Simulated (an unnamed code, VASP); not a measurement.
## Two plane-wave programs on AlH5

```
Al H
1.0
     4.27486    0.00000    0.00000
    -2.13743    3.70214    0.00000
     0.00000    0.00000    3.56385
Al H
1 5
Cartesian
  0.0000 0.0000 0.0000
  2.1374 0.0000 1.7819
  1.0687 1.8511 1.7819
  -1.0687 1.8511 1.7819
  0.0000 2.4681 0.0000
  2.1374 1.2340 0.0000
```

Change from the starting cell: species swapped into the YFe5 type (P6/mmm, No. 191).

Alike in both runs: task single point; functional PBE; k mesh 6 × 6 × 6; occupations gaussian, width 0.1 eV; no spin polarisation.

|  | VASP | unnamed code |
| --- | --- | --- |
| version | VASP 6.6.1 | unnamed code |
| potentials or method | VASP PAW PBE potentials, release 64 (Al, H) | scalar-relativistic, plane waves, PAW |
| plane-wave cutoff (eV) | 500 | 420 |
| valence electrons in the cell | 8 | 8 |

```csv
,VASP,unnamed code,unnamed code less VASP
gap on the k mesh at the Fermi level (eV),none,none,-
pressure (GPa),-18.8,-18.6,+0.16
"traceless stress, the component that is largest in VASP (GPa)",1.64,1.63,-0.003
```

A gap of «none» marks a metal or a gap that the smearing closes.

How long it took:

- unnamed code: 1.6 s of wall time on 1 thread of an Intel Xeon at 2.7 GHz, started by `dft run input.yaml --threads 1 --pin off --max-ram 2560MiB --backend cpu --events-out ev --progress --plain --runs-dir out`.

Each run was timed once on a shared host, so it is rough. A run may also have computed things that aren't shown. The unnamed code was a development build.
